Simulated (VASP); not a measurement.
A run of VASP 6.6.1 is set up as follows.

The input INCAR:

```
SYSTEM = Cr
ALGO     = Normal         ! electronic algorithm
EDIFF    = 1E-7           ! SCF threshold, eV
ENCUT    = 520            ! plane-wave cutoff, eV
GGA      = RP             ! functional
ISIF     = 2              ! what is computed and relaxed
ISMEAR   = -1             ! smearing method
LASPH    = .TRUE.         ! aspherical terms in the spheres
LCHARG   = .TRUE.         ! write CHGCAR
LELF     = .TRUE.         ! ELF
LREAL    = .FALSE.        ! projectors in reciprocal space
LVHAR    = .TRUE.       
LWAVE    = .FALSE.        ! write WAVECAR
NBANDS   = 19             ! bands
NELM     = 100            ! most SCF steps
PREC     = Accurate       ! precision mode
SIGMA    = 0.1            ! smearing width, eV
```

Contents of KPOINTS:

```
k-points
0
G
  16 16 8
  0 0 0
```

POSCAR

```
Cr
1.0
    2.6034163211      0.0000000000      0.0000000000
   -1.3017081605      2.2546246707      0.0000000000
    0.0000000000      0.0000000000      4.6506281916
Cr
2
Direct
    0.3333333333      0.6666666667      0.2500000000
    0.6666666667      0.3333333333      0.7500000000
```

Potentials or basis: VASP PAW PBE potentials, release 64 (Cr_pv).

Launch:

```bash
$ cat potpaw_PBE.64/Cr_pv/POTCAR > POTCAR
$ mpirun -np 1 vasp_std > vasp.out
```

**Question.** Predict the pressure.

**Answer.** -19.8 GPa.

**Question.** Predict the band gap on the k mesh.

**Answer.** Zero (band 12 reaches 9.56 eV, above the bottom of band 13 at 8.50 eV).

Stress tensor (GPa, compression positive):
```
-20.53   0.00   0.00
  0.00 -20.53   0.00
  0.00   0.00 -18.34
```

Caveat: the PAW data sets were made with another functional, which shifts forces and pressure a little; the run has no spin polarisation. Spin polarisation is off, so any magnetic state and its effect on volume and gap are missing.

Cost: the RPBE single point behind this (2 atoms in its input) took 66 s (wall time) on one MPI rank of Intel Xeon Platinum 8375C (Ice Lake). The host was shared with other jobs, which can slow a run.
